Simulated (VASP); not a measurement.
Crystal: Ru.

```
Ru
1.0
    -1.49334    1.49334    1.49334
     1.49334   -1.49334    1.49334
     1.49334    1.49334   -1.49334
Ru
1
Direct
  0.00000 0.00000 0.00000
```

This isn't the form of Ru at room conditions, which is hcp.

- Program: VASP 6.6.1
- Task: relaxation of cell and atoms
- Functional: PBEsol
- Potentials or basis: VASP PAW PBE potentials, release 64 (Ru_pv)
- Cutoff: 500 eV
- k mesh: 21 × 21 × 21
- Occupations: fermi-dirac, width 0.1 eV
- Spin: no spin polarisation

At the start: pressure 11.0 GPa; volume 13.32 Å³/atom.

Question: How do energy, volume and symmetry change on relaxing?

Answer: Over 4 steps the energy falls by 14.8 meV/atom and the volume is 13.77 Å³/atom (+3.3 %); space group Im-3m (No. 229, to 0.1 Å) before and after.

Step by step:
```tsv
step	energy change (eV)	largest force (eV/Å)	pressure (GPa)	volume (Å³)
1	0.0000	0.0000	11.05	13.32
2	0.1008	0.0000	-23.94	15.17
3	-0.0148	0.0000	-0.41	13.78
4	-0.0148	0.0000	-0.02	13.77
```

Final structure:
```yaml
crystal:
  lattice:
    - [-1.50978, 1.50978, 1.50978]
    - [1.50978, -1.50978, 1.50978]
    - [1.50978, 1.50978, -1.50978]
  atoms:
    - { symbol: Ru, position: [0.00000, 0.00000, 0.00000] }
```

Caveat: the PAW data sets were made with another functional, which shifts forces and pressure a little.

Run time: the PBEsol cell relaxation behind this took 2.4 min on one MPI rank of Intel Xeon 8481C. The command was `mpirun -np 1 vasp_std > vasp.out`. The host was shared, so the time is rough.
